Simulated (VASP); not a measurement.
Wanted: the native input for a VASP 6.6.1 run.

- Task: single point
- Functional: PBE
- Potentials or basis: VASP PAW PBE potentials, release 64 (Ga_d, P)
- Cutoff: 400 eV
- k mesh: 9 × 9 × 1
- Occupations: gaussian, width 0.02 eV
- Spin: no spin polarisation
- Dipole correction: yes
- Further INCAR settings: ALGO = Normal; EDIFF = 1e-06; NBANDS = 16; NELMDL = -8

The structure of GaP lies in POSCAR:

```
GaP
1.0
    3.7530000000      0.0000000000      0.0000000000
   -1.8765000000      3.2501933404      0.0000000000
    0.0000000000      0.0000000000     28.0000000000
Ga P
1 1
Direct
    0.3333333333      0.6666666667      0.5178571429
    0.6666666667      0.3333333333      0.4821428571
```

One way to write it, as run:

INCAR

```
SYSTEM = GaP
PREC = Accurate ; ENCUT = 400
EDIFF = 1E-6 ; ISMEAR = 0
SIGMA = 0.02 ; LREAL = .FALSE.
LASPH = .TRUE. ; NELM = 120
ALGO = Normal ; ISIF = 2
LWAVE = .FALSE. ; LCHARG = .TRUE.
LDIPOL = .TRUE. ; IDIPOL = 3
DIPOL = 0.5 0.5 0.500 ; GGA = PE
LELF = .TRUE. ; LVHAR = .TRUE.
LVACPOTAV = .TRUE. ; NBANDS = 16
GGA_COMPAT = .FALSE. ; NELMDL = -8
```

KPOINTS

```
regular mesh
0
G
  9 9 1
  0 0 0
```

Potentials or basis: VASP PAW PBE potentials, release 64 (Ga_d, P).

The run is started by

```console
$ cat potpaw_PBE.64/Ga_d/POTCAR potpaw_PBE.64/P/POTCAR > POTCAR
$ mpirun -np 1 vasp_std > vasp.out
```

It gave:

```yaml
Largest_force: 2.077 eV/Å
Band_gap_on_the_k_mesh: 0.31 eV (least direct gap 0.79 eV)
```

Caveat: semilocal functionals underestimate gaps, and a narrow one can read as zero.

Run time: 91 s on 1 thread of AMD EPYC (Zen 4), on a shared host, peak memory 0.3 GiB.
